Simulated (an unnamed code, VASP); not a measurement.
## CdTe in VASP and in the unnamed code

```
Cd Te
1.0
     4.67805    0.00000    0.00000
     0.00000    6.61577    0.00000
     0.00000    0.00000   20.67810
Cd Te
3 3
Direct
  0.25000 0.08480 0.41101
  0.75000 0.66963 0.50000
  0.25000 0.08481 0.58899
  0.75000 0.87598 0.37815
  0.25000 0.40879 0.50000
  0.75000 0.87599 0.62185
```

Alike in both runs: functional PBE; k mesh 6 × 4 × 1; occupations fermi-dirac, width 0.02 eV; no spin polarisation.

The unnamed code relaxed the structure, and its values are those at the end. VASP's run is a single point on that final structure, the one shown.

|  | VASP | unnamed code |
| --- | --- | --- |
| version | VASP 6.6.1 | unnamed code |
| potentials or method | VASP PAW PBE potentials, release 64 (Cd, Te) | PAW with the unnamed code's default frozen-core files, scalar-relativistic |
| plane-wave cutoff (eV) | 520 | 420 |
| valence electrons in the cell | 54 | 108 |

The unnamed code gave:

* gap on the k mesh at the Fermi level (eV): 1.47
* rms of the force components (eV/Å): 0.005

Q: Estimate VASP's values.

A: gap on the k mesh at the Fermi level (eV): 1.47; rms of the force components (eV/Å): 0.011.

VASP's potentials hold 54 valence electrons a cell and the unnamed code's 108, so a difference there can come from the potentials and not from the codes. The unnamed code's warnings: stress scf threshold loose.

Neither program's run includes spin-orbit coupling.

Run times:

- unnamed code: 137 s of wall time on 2 threads of an Arm Neoverse V1, started by `dft run input.yaml --threads 2 --pin off --max-ram 4096MiB --backend cpu --events-out ev --progress --plain --runs-dir out`.

Each time is that of a single run on a host shared with other jobs, which can slow it. The unnamed code's time covers its whole relaxation, of 6 steps. The unnamed code was a development build. These times show the scale of the cost.
